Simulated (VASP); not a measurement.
Crystal: AsSe2.

```
As Se
1.0
     2.14864   -2.96161    0.00000
     2.14864    2.96161    0.00000
     0.00000    0.00000    5.94273
As Se
1 2
Direct
  0.00000 0.00000 0.00000
  0.00000 0.50000 0.26457
  0.50000 0.00000 0.73543
```

The cell was built from a structure type or drawn by symmetry, and may not be a known phase.

```yaml
Program: VASP 6.6.1
Task: relaxation of cell and atoms
Functional: PBE
Potentials_or_basis: VASP PAW PBE potentials, release 64 (As, Se)
Cutoff: 600 eV
k_mesh: 6 × 6 × 4
Occupations: gaussian, width 0.1 eV
Spin: no spin polarisation
```

At the start: pressure 6.3 GPa; volume 25.21 Å³/atom.

**Question.** How do energy, volume and symmetry change on relaxing?

**Answer.** Over 35 steps the energy falls by 91.8 meV/atom and the volume is 26.42 Å³/atom (+4.8 %); space group C222 (No. 21, to 0.1 Å) before, P-4m2 (No. 115, to 0.1 Å).

The path:
| step | energy change (eV) | largest force (eV/Å) | pressure (GPa) | volume (Å³) |
| --- | --- | --- | --- | --- |
| 1 | 0.0000 | 0.9270 | 6.31 | 75.63 |
| 2 | -0.1014 | 0.4699 | -2.60 | 87.03 |
| 3 | -0.1501 | 0.0263 | 0.06 | 82.52 |
| 4 | -0.1501 | 0.0105 | 0.16 | 82.38 |
| 5 | -0.1544 | 0.0071 | 0.15 | 82.63 |
| 6 | -0.1659 | 0.0046 | 0.12 | 83.33 |
| 7 | -0.1838 | 0.0336 | 0.07 | 84.62 |
| 8 | -0.2055 | 0.0798 | -0.08 | 86.70 |
| 9 | -0.1975 | 0.0095 | -0.81 | 88.96 |
| 10 | -0.2110 | 0.0720 | -0.23 | 87.53 |
| 11 | -0.2225 | 0.2097 | 0.34 | 86.12 |
| 12 | -0.2230 | 0.2592 | 0.51 | 85.70 |
| 13 | -0.2270 | 0.2295 | 0.20 | 85.83 |
| 14 | -0.2276 | 0.1696 | -0.48 | 86.08 |
| 15 | -0.2288 | 0.1967 | -0.18 | 85.98 |
| 16 | -0.2323 | 0.1681 | -0.27 | 85.75 |
| 17 | -0.2406 | 0.1013 | -0.55 | 85.08 |
| 18 | -0.2516 | 0.0070 | -1.10 | 83.74 |
| 19 | -0.2299 | 0.4416 | -2.09 | 81.11 |
| 20 | -0.2536 | 0.0650 | -1.29 | 83.25 |
| 21 | -0.2563 | 0.0619 | -1.19 | 82.83 |
| 22 | -0.2626 | 0.0606 | -0.86 | 81.57 |
| 23 | -0.2663 | 0.0753 | -0.10 | 79.10 |
| 24 | -0.2666 | 0.0710 | -0.29 | 79.67 |
| 25 | -0.2679 | 0.0413 | -0.18 | 79.62 |
| 26 | -0.2700 | 0.0423 | 0.14 | 79.45 |
| 27 | -0.2701 | 0.0736 | 0.26 | 79.39 |
| 28 | -0.2710 | 0.0665 | 0.15 | 79.58 |
| 29 | -0.2725 | 0.0432 | -0.18 | 80.15 |
| 30 | -0.2726 | 0.0361 | -0.27 | 80.32 |
| 31 | -0.2734 | 0.0512 | -0.16 | 80.11 |
| 32 | -0.2743 | 0.0835 | 0.10 | 79.64 |
| 33 | -0.2750 | 0.0427 | -0.06 | 79.63 |
| 34 | -0.2751 | 0.0202 | -0.14 | 79.62 |
| 35 | -0.2754 | 0.0203 | -0.01 | 79.27 |

Final structure:
```
CELL_PARAMETERS angstrom
2.68818 -2.71466 0.00000
2.68818 2.71466 0.00000
0.00000 0.00000 5.43137
ATOMIC_POSITIONS crystal
As 0.00000 0.00000 0.00000
Se 0.00000 0.50000 0.30074
Se 0.50000 0.00000 0.69926
```

The PBE cell relaxation behind this (3 atoms in its input) needed 7.5 min of wall time on one MPI rank of Intel Xeon 6975P-C (Granite Rapids). Launch command: `mpirun -np 1 vasp_std > vasp.out`. The host was shared with other jobs.
